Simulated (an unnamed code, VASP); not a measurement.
CuO: VASP beside the unnamed code

INCAR

```
PREC = Accurate
ENCUT = 600
EDIFF = 1E-6
ISMEAR = 1
SIGMA = 0.06802846561497
LREAL = False
LASPH = True
NELM = 200
ALGO = Normal
ISIF = 2
LWAVE = False
LCHARG = False
ISPIN = 2
MAGMOM = 0.46 0.25
LORBIT = 11
LMAXMIX = 4
GGA = PE
NBANDS = 20
GGA_COMPAT = False
```

File KPOINTS:

```
regular mesh
0
Gamma
  6 6 6
```

Contents of POSCAR:

```
CuO
1.0
    0.0000000000      2.1165600000      2.1165600000
    2.1165600000      0.0000000000      2.1165600000
    2.1165600000      2.1165600000      0.0000000000
Cu O
1 1
Direct
    0.0000000000      0.0000000000      0.0000000000
    0.5000000000      0.5000000000      0.5000000000
```

Input for the unnamed code:

```yaml
crystal:
  lattice:
    - [0.0, 2.11656, 2.11656]
    - [2.11656, 0.0, 2.11656]
    - [2.11656, 2.11656, 0.0]
  atoms:
    - { symbol: Cu, position: [0.0, 0.0, 0.0], spin: 0.46 }
    - { symbol: O, position: [0.5, 0.5, 0.5], spin: 0.25 }
basis:
  ecutwfc: "18 Ha"
kpoints:
  mp_grid: { grid: [6, 6, 6] }
hamiltonian:
  xc: pbe
scf:
  occupations: { method: methfessel_paxton, width: "0.005 Ry" }
  lower_state_search: "off"
  mixing: { algorithm: anderson, preconditioner: ldos }
  initial_density: { chi_scale: 0, normalization: atom }
  max_iter: 55
output:
  forces: true
  stress: true
  eigenvalues: true
  populations: true
magnetization:
  spin_polarized: true
```

Alike in both runs: task single point; functional PBE; k mesh 6 × 6 × 6; collinear spin.

|  | VASP | unnamed code |
| --- | --- | --- |
| version | VASP 6.6.1 | unnamed code |
| potentials or method | VASP PAW PBE potentials, release 64 (Cu, O) | scalar-relativistic, plane waves, PAW |
| plane-wave cutoff (eV) | 600 | 490 |
| occupations | methfessel-paxton of order 1, width 0.0680285 eV | methfessel-paxton of order 1 |
| valence electrons in the cell | 17 | 25 |

VASP gave:

| Property | Result |
| --- | --- |
| gap on the k mesh at the Fermi level (eV) | none |
| pressure (GPa) | 2.4 |
| net moment per atom (μB) | 0.35 |
| size of the moment on the site where the two differ most (μB) | 0.24 |

Question: Which values does the unnamed code return?

Answer: gap on the k mesh at the Fermi level (eV): none; pressure (GPa): 2.3; net moment per atom (μB): 0.35; size of the moment on the site where the two differ most (μB): 0.25.

Site moments also hang on the region over which each program counts them. A gap of «none» marks a metal or a gap that the smearing closes. VASP's potentials hold 17 valence electrons a cell and the unnamed code's 25, so a difference there can come from the potentials and not from the codes. The unnamed code's warnings: stability check not made.

The k mesh is coarse, so the values compare programs but aren't converged.

How long it took:

- unnamed code: 4.5 s of wall time on 1 thread (processor not recorded), started by `dft run input.yaml --threads 1 --pin off --max-ram 1331MiB --backend cpu --events-out ev --progress --plain --runs-dir out`.

Each run was timed once on a host shared with other jobs, which can slow it. A run may also have computed things that aren't shown. The unnamed code was a development build.
